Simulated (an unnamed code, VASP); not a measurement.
## Two plane-wave programs on NaI

INCAR

```
ALGO = Normal
EDIFF = 1E-6
EDIFFG = -0.025
ENCUT = 600
GGA = PE
IBRION = 2
ISIF = 3
ISMEAR = 0
LASPH = T
LCHARG = F
LREAL = F
LWAVE = F
NELM = 80
NSW = 80
PREC = Accurate
SIGMA = 0.1
```

KPOINTS

```
k-points
0
Gamma
  4 2 2
```

The input POSCAR:

```
NaI
1.0
    3.2785313921      3.3173163750      0.0641266448
    3.2598520751     -3.1703837684      6.3954344883
    3.1664119150     -3.3334501876     -6.4302476179
Na I
4 4
Direct
    0.4820933110      1.0075483813      0.5060180732
   -0.0044880012      0.4929841739      0.4838800356
    0.0056206559     -0.0023178462      0.0034301300
    0.5110577404      0.5056866421     -0.0063037419
   -0.0061028866      0.2527278620      0.7585461301
    0.5106825376      0.7485246722      0.7558863401
    0.4875170366      0.2470175959      0.2429861209
    0.0136196063      0.7478285186      0.2555569121
```

Input for the unnamed code:

```yaml
crystal:
  lattice:
    - [3.2785313921, 3.317316375, 0.0641266448]
    - [3.2598520751, -3.1703837684, 6.3954344883]
    - [3.166411915, -3.3334501876, -6.4302476179]
  atoms:
    - { symbol: Na, position: [0.482093311, 1.0075483813, 0.5060180732] }
    - { symbol: Na, position: [-0.0044880012, 0.4929841739, 0.4838800356] }
    - { symbol: Na, position: [0.0056206559, -0.0023178462, 0.00343013] }
    - { symbol: Na, position: [0.5110577404, 0.5056866421, -0.0063037419] }
    - { symbol: I, position: [-0.0061028866, 0.252727862, 0.7585461301] }
    - { symbol: I, position: [0.5106825376, 0.7485246722, 0.7558863401] }
    - { symbol: I, position: [0.4875170366, 0.2470175959, 0.2429861209] }
    - { symbol: I, position: [0.0136196063, 0.7478285186, 0.2555569121] }
basis:
  ecutwfc: 420
kpoints:
  mp_grid: { grid: [4, 2, 2] }
hamiltonian:
  xc: pbe
scf:
  occupations: { method: gaussian, width: 0.1 }
  lower_state_search: "off"
output:
  forces: true
  stress: true
  eigenvalues: true
relax:
  adjacent_minimum: "off"
  f_tol: 0.025
  max_steps: 60
  cell: { stress_tol: 0.25 }
```

Change from the starting cell: cell x4, atoms moved at random (sigma 0.05 Å) and cell strained at random (1.5 %), then relaxed without symmetry.

Alike in both runs: task relaxation of cell and atoms; functional PBE; k mesh 4 × 2 × 2; occupations gaussian, width 0.1 eV; no spin polarisation.

```csv
,VASP,unnamed code
version,VASP 6.6.1,unnamed code
potentials or method,"VASP PAW PBE potentials, release 64 (Na_pv, I)","scalar-relativistic, plane waves, PAW"
plane-wave cutoff (eV),600,420
valence electrons in the cell,56,104
```

VASP gave:

```
gap on the k mesh at the Fermi level, each at its own relaxed structure (eV)  : 3.56
relaxed volume (Å³/atom)                                                      : 34.86
relaxed length of the cell vector where the two differ most in proportion (Å) : 7.998
```

Q: What did the unnamed code give for the same quantities?

A: gap on the k mesh at the Fermi level, each at its own relaxed structure (eV): 3.57; relaxed volume (Å³/atom): 34.83; relaxed length of the cell vector where the two differ most in proportion (Å): 7.993.

VASP's potentials hold 56 valence electrons a cell and the unnamed code's 104, so a difference there can come from the potentials and not from the codes.

The k mesh is coarse, so the values compare programs but aren't converged. Neither program's run includes spin-orbit coupling.

Time and hardware:

- unnamed code: 57 s of wall time on 1 thread of an Intel Xeon at 2.7 GHz, started by `dft run input.yaml --threads 1 --pin off --max-ram 2560MiB --backend cpu --events-out ev --progress --plain --runs-dir out`.

Each run was timed once on a host shared with other jobs, which can slow it. The unnamed code's time covers its whole relaxation, of 4 steps. The unnamed code was a development build. These times show the scale of the cost.
